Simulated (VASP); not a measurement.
# H2Os: single point with PBE

Crystal: H2Os.

```xyz
3
Lattice="2.7394 0.0000 0.0000 0.0000 2.7394 0.0000 0.0000 0.0000 3.9851" Properties=species:S:1:pos:R:3 pbc="T T T"
H     1.3697    1.3697    1.1786
H     1.3697    1.3697    2.8065
Os    1.3697    1.3697    0.0000
```

The cell was generated, and may not be a known phase.

```yaml
Program: VASP 6.6.1
Task: single point
Functional: PBE
Potentials_or_basis: VASP PAW PBE potentials, release 64 (H, Os)
Cutoff: 520 eV
k_mesh: 6 × 6 × 4
Occupations: gaussian, width 0.1 eV
Spin: no spin polarisation
Dipole_correction: no
Further_INCAR_settings: ALGO = Normal; EDIFF = 1e-07; NBANDS = 12
```

- Pressure: 84.2 GPa
- Largest force: 24.906 eV/Å
- Band gap on the k mesh: zero (bands 5 and 6 overlap by 4.38 eV)

Forces on the atoms (eV/Å):
```
H     0.000   0.000  24.906
H     0.000   0.000 -24.906
Os    0.000   0.000   0.000
```

Stress tensor (GPa, compression positive):
```
-25.21   0.00   0.00
  0.00 -25.21   0.00
  0.00   0.00 303.17
```

Levels at points of the mesh, in eV from the Fermi level:
| k point | band 2 | band 3 | band 4 | band 5 | band 6 | band 7 | band 8 | band 9 |
| --- | --- | --- | --- | --- | --- | --- | --- | --- |
| (0.00, 0.00, 0.00) | -6.36 | -4.06 | -0.04 | -0.04 | 0.94 | 1.94 | 8.58 | 12.79 |
| (0.50, 0.00, 0.00) | -4.10 | -3.19 | -0.29 | 0.28 | 0.40 | 2.87 | 4.91 | 10.10 |
| (0.50, 0.50, 0.00) | -4.30 | -2.48 | -2.48 | 3.68 | 4.20 | 4.90 | 4.90 | 7.65 |
| (0.00, 0.00, 0.50) | -6.08 | -4.83 | -4.02 | -0.22 | -0.22 | 1.95 | 9.89 | 16.46 |
| (0.50, 0.00, 0.50) | -3.91 | -3.88 | -2.76 | -0.27 | 0.14 | 1.77 | 5.89 | 8.99 |
| (0.50, 0.50, 0.50) | -4.21 | -2.93 | -2.93 | -1.19 | 3.68 | 6.64 | 6.64 | 9.51 |

It took 8.6 s on 1 thread of Intel Xeon 8481C, with other jobs on the host, peak memory 0.14 GiB.

Caveat: the k points lie up to 0.39 Å⁻¹ apart, too coarse for converged energies and pressures of a metal; atoms lie so close that the PAW spheres overlap strongly, which falsifies energies and pressures; spin-orbit coupling is left out, which moves the levels of the heavy elements; forces of over 1 eV/Å act on the atoms, so gaps and moduli don't describe the material at rest.
